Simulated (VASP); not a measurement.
ScAlSbP3: relaxation of cell and atoms with PBE

The system is ScAlSbP3.

```
Sc Al Sb P
1.0
     4.22392    0.00000    0.00000
     0.00000    4.22392    0.00000
     0.00000    0.00000    8.13486
Sc Al Sb P
1 1 1 3
Cartesian
  0.0000 0.0000 0.0000
  2.1120 2.1120 4.0674
  2.1120 2.1120 0.0000
  0.0000 2.1120 4.0674
  2.1120 0.0000 4.0674
  0.0000 0.0000 4.0674
```

The cell was generated, and may not be a known phase.

* Program: VASP 6.6.1
* Task: relaxation of cell and atoms
* Functional: PBE
* Potentials or basis: VASP PAW PBE potentials, release 64 (Sc_sv, Al, Sb, P)
* Cutoff: 600 eV
* k mesh: 4 × 4 × 2
* Occupations: gaussian, width 0.1 eV
* Spin: no spin polarisation
* Dipole correction: no
* Further INCAR settings: ALGO = Normal; EDIFF = 1e-06; IBRION = 2; EDIFFG = -0.04; NSW = 90; ISIF = 3

```yaml
Relaxed_volume: 20.75 Å³/atom
Relaxed_cell: a = 4.815 Å, b = 4.815 Å, c = 5.369 Å, α = 90.00°, β = 90.00°, γ = 90.00°
Space_group_after_relaxing_to_0.1_Å: P4/mmm (No. 123)
Pressure_after_relaxing: 0.1 GPa
Band_gap_on_the_k_mesh: zero (bands 17 and 18 overlap by 0.44 eV)
```

Final structure:
```
CELL_PARAMETERS angstrom
4.81496 0.00000 0.00000
0.00000 4.81496 0.00000
0.00000 0.00000 5.36943
ATOMIC_POSITIONS crystal
Sc 0.00000 0.00000 0.00000
Al 0.50000 0.50000 0.50000
Sb 0.50000 0.50000 0.00000
P 0.00000 0.50000 0.50000
P 0.50000 0.00000 0.50000
P 0.00000 0.00000 0.50000
```

Levels at points of the mesh, in eV from the Fermi level:
| k point | band 14 | band 15 | band 16 | band 17 | band 18 | band 19 | band 20 | band 21 |
| --- | --- | --- | --- | --- | --- | --- | --- | --- |
| (0.00, 0.00, 0.00) | -1.67 | -0.71 | -0.53 | 0.11 | 0.11 | 0.32 | 0.32 | 0.39 |
| (0.50, 0.00, 0.00) | -2.63 | -0.69 | -0.35 | -0.26 | -0.22 | 0.22 | 0.49 | 1.35 |
| (0.50, 0.50, 0.00) | -1.82 | -1.82 | -0.73 | -0.30 | 0.12 | 0.29 | 0.29 | 1.19 |
| (0.00, 0.00, 0.50) | -2.27 | -1.71 | -1.26 | -1.26 | -0.03 | 0.77 | 1.38 | 1.42 |
| (0.50, 0.00, 0.50) | -1.72 | -1.64 | -0.91 | 0.03 | 0.25 | 0.81 | 1.44 | 1.53 |
| (0.50, 0.50, 0.50) | -0.28 | -0.15 | -0.15 | 0.21 | 0.87 | 1.23 | 1.23 | 1.47 |

It took 18 min on 1 thread of Intel Xeon 6975P-C, with other jobs on the host, peak memory 0.36 GiB.

Caveat: the k points lie up to 0.59 Å⁻¹ apart in the final cell; semilocal functionals underestimate gaps, and a narrow one can read as zero; a cell axis changed by over 15 % at a fixed basis, so the end point is rough; spin-orbit coupling is left out, which moves the levels of the heavy elements.
